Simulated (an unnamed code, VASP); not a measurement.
# One calculation of N, two programs

INCAR

```
ALGO = Normal ; EDIFF = 1E-7
ENCUT = 520 ; GGA = PE
ISIF = 2 ; ISMEAR = 0
IVDW = 12 ; LASPH = T
LCHARG = T ; LELF = T
LREAL = F ; LVHAR = T
LWAVE = F ; NBANDS = 18
NELM = 60 ; PREC = Accurate
SIGMA = 0.02
```

Contents of KPOINTS:

```
k-points
0
Gamma
  9 9 4
```

File POSCAR:

```
N
1.0
    3.8218892929      0.0000000000      0.0000000000
   -1.9109446464      3.3098532181      0.0000000000
    0.0000000000      0.0000000000      7.4228208320
N
4
Direct
    0.3333333333      0.6666666667      0.3242381484
    0.3333333333      0.6666666667      0.1757618516
    0.6666666667      0.3333333333      0.8242381484
    0.6666666667      0.3333333333      0.6757618516
```

Input for the unnamed code:

```yaml
crystal:
  lattice:
    - [3.8218892929, 0.0, 0.0]
    - [-1.9109446464, 3.3098532181, 0.0]
    - [0.0, 0.0, 7.422820832]
  atoms:
    - { symbol: "N", position: [0.3333333333, 0.6666666667, 0.3242381484] }
    - { symbol: "N", position: [0.3333333333, 0.6666666667, 0.1757618516] }
    - { symbol: "N", position: [0.6666666667, 0.3333333333, 0.8242381484] }
    - { symbol: "N", position: [0.6666666667, 0.3333333333, 0.6757618516] }
basis:
  ecutwfc: 420
kpoints:
  mp_grid: { grid: [9, 9, 4] }
  band_path: { path: [VBM, CBM], npoints: 2 }
hamiltonian:
  xc: pbe
  dispersion: d3bj
scf:
  occupations: { method: gaussian, width: 0.02 }
output:
  forces: false
  stress: false
  eigenvalues: true
checkpoint:
  read: start.run
  write: ck
  compress: false
  write_wavefunctions: false
  write_every: 100000
```

Alike in both runs: task single point; functional PBE; dispersion D3(BJ); k mesh 9 × 9 × 4; occupations gaussian, width 0.02 eV; no spin polarisation.

```csv
,VASP,unnamed code
version,VASP 6.6.1,unnamed code
potentials or method,"VASP PAW PBE potentials, release 64 (N)","scalar-relativistic, plane waves, PAW"
plane-wave cutoff (eV),520,420
valence electrons in the cell,20,20
```

```tsv
	VASP	unnamed code	unnamed code less VASP
gap on the k mesh at the Fermi level (eV)	7.09	7.13	+0.043
least direct gap on the mesh (eV)	7.20	7.25	+0.044
```

Noted on VASP's run: the standard files for N, O and F lose accuracy on very short bonds.

Run times:

|  | unnamed code | VASP |
| --- | --- | --- |
| wall time | 5.2 s | not given |
| run on | 1 thread | 1 core |
| processor | Arm Neoverse V1 | Intel Xeon 8259CL |
| launch command | `dft run input.yaml --threads 1 --pin off --max-ram 2560MiB --backend cpu --events-out ev --progress --plain --runs-dir out` | `mpirun -np 1 vasp_std > vasp.out` |

Each run was timed once on a shared host, so it is rough. A time includes anything else that the run computed. The unnamed code was a development build.
